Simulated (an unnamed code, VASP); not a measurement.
**CdCoCl4 in VASP and in the unnamed code**

```xyz
6
Lattice="4.2993 -4.2645 0.0000 4.2993 4.2645 0.0000 0.0000 0.0000 3.8052" Properties=species:S:1:pos:R:3 pbc="T T T"
Cd    0.0000    0.0000    0.0000
Co    4.2993    0.0000    1.9026
Cl    4.2993    2.4729    1.9026
Cl    4.2993   -2.4729    1.9026
Cl    2.7402    0.0000    0.0000
Cl    5.8583    0.0000    0.0000
```

Alike in both runs: functional PBE; k mesh 6 × 6 × 10; occupations gaussian, width 0.02 eV; collinear spin.

The unnamed code relaxed the structure, and its values are those at the end. VASP's run is a single point on that final structure, the one shown.

|  | VASP | unnamed code |
| --- | --- | --- |
| version | VASP 6.6.1 | unnamed code |
| potentials or method | VASP PAW PBE potentials, release 64 (Cd, Co, Cl) | scalar-relativistic, plane waves, PAW |
| plane-wave cutoff (eV) | 600 | 420 |
| valence electrons in the cell | 49 | 65 |

|  | VASP | unnamed code | unnamed code less VASP |
| --- | --- | --- | --- |
| gap on the k mesh at the Fermi level (eV) | 0.38 | 0.39 | +0.011 |
| least direct gap on the mesh (eV) | 0.44 | 0.45 | +0.013 |
| pressure (GPa) | 0.1 | 0.0 | -0.08 |
| rms of the force components (eV/Å) | 0.014 | 0.000 | -0.0138 |
| net moment per atom (μB) | 0.50 | 0.50 | 0.000 |
| size of the moment on the site where the two differ most (μB) | 2.52 | 2.51 | -0.007 |

Site moments also hang on the region over which each program counts them. VASP's potentials hold 49 valence electrons a cell and the unnamed code's 65, so a difference there can come from the potentials and not from the codes.

How long it took:

|  | VASP | unnamed code |
| --- | --- | --- |
| wall time | not given | 85 s |
| run on | 4 cores (one MPI rank each) | 3 threads |
| processor | Intel Xeon Platinum 8488C (Sapphire Rapids) | Arm Neoverse V1 |
| launch command | `mpirun -np 4 vasp_std > vasp.out` | `dft run input.yaml --threads 3 --pin off --max-ram 7680MiB --backend cpu --events-out ev --progress --plain --runs-dir out` |

Each run was timed once on a shared host, so it is rough. The unnamed code's time covers its whole relaxation, of 2 steps. The unnamed code was a development build.
